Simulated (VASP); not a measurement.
InP (an interface model), 24 atoms in the cell. The cell holds layers of an interface, 24 atoms: a = 3.918 Å, b = 3.918 Å, c = 39.251 Å, α = 90.00°, β = 90.00°, γ = 120.00°. 

* Program: VASP 6.6.1
* Task: single point
* Functional: PBE
* Potentials or basis: VASP PAW PBE potentials, release 64 (In_d, P)
* Cutoff: 520 eV
* k mesh: 12 × 12 × 1
* Occupations: gaussian, width 0.1 eV
* Spin: no spin polarisation
* Dipole correction: no
* Further INCAR settings: LREAL = Auto; ALGO = Normal; EDIFF = 1e-06; NBANDS = 126

Potentials or basis: VASP PAW PBE potentials, release 64 (In_d, P).

Command:

```console
$ cat potpaw_PBE.64/In_d/POTCAR potpaw_PBE.64/P/POTCAR > POTCAR
$ mpirun -np 1 vasp_std > vasp.out
```

Hardware: 1 thread of Intel Xeon 8259CL, with other jobs on the host.

Question: How long does it take, and how much memory?

Answer: It took 2.9 h on 1 thread of Intel Xeon 8259CL, with other jobs on the host, peak memory 1.1 GiB. Counts: scf iterations 45, k points 19.
